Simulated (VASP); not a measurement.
Ga2AsP: single point with LDA

Crystal: Ga2AsP.

```xyz
4
Lattice="1.8492 1.0677 7.2467 -1.8492 1.0677 7.2467 0.0000 -2.1353 7.2467" Properties=species:S:1:pos:R:3 pbc="T T T"
Ga    0.0000    0.0000   21.6868
Ga    0.0000    0.0000   10.9241
P     0.0000    0.0000   13.5879
As    0.0000    0.0000    2.7160
```

This cell differs from its parent crystal: ratio of the length along z to the lengths across it x 1.2, volume and fractional coordinates fixed.

| Quantity | Value |
| --- | --- |
| Program | VASP 6.6.1 |
| Task | single point |
| Functional | LDA |
| Potentials or basis | VASP PAW LDA potentials, release 64 (Ga_d, P, As) |
| Cutoff | 500 eV |
| k mesh | 6 × 6 × 6 |
| Occupations | gaussian, width 0.05 eV |
| Spin | no spin polarisation |
| Dipole correction | no |
| Further INCAR settings | ALGO = Normal; EDIFF = 1e-06; NBANDS = 26 |

```json
{
  "Pressure": "1.4 GPa",
  "Largest force": "0.704 eV/Å",
  "Band gap on the k mesh": "zero (filled and empty bands touch)"
}
```

Forces on the atoms (eV/Å):
```
Ga   0.000  0.000  0.379
Ga   0.000  0.000  0.704
P    0.000  0.000 -0.478
As   0.000  0.000 -0.605
```

Stress tensor (GPa, compression positive):
```
  8.90   0.00   0.00
  0.00   8.90   0.00
  0.00   0.00 -13.66
```

Levels at points of the mesh, in eV from the Fermi level:
| k point | band 15 | band 16 | band 17 | band 18 | band 19 | band 20 | band 21 | band 22 |
| --- | --- | --- | --- | --- | --- | --- | --- | --- |
| (0.00, 0.00, 0.00) | -0.98 | -0.98 | -0.36 | 0.00 | 0.00 | 2.16 | 3.19 | 4.00 |
| (0.50, 0.00, 0.00) | -3.67 | -3.50 | -2.52 | -1.96 | 1.83 | 2.22 | 2.39 | 2.49 |
| (0.50, 0.50, 0.00) | -3.60 | -2.70 | -1.89 | -1.69 | 0.03 | 0.40 | 1.73 | 3.40 |
| (0.50, 0.50, 0.50) | -0.90 | -0.90 | -0.14 | -0.14 | 2.19 | 2.69 | 4.14 | 4.26 |

Run time: 3.1 min on 1 thread of Intel Xeon 8481C, with other jobs on the host, peak memory 0.35 GiB.

Caveat: the stress differs along the axes, from -14 to 9 GPa; semilocal functionals underestimate gaps, and a narrow one can read as zero.
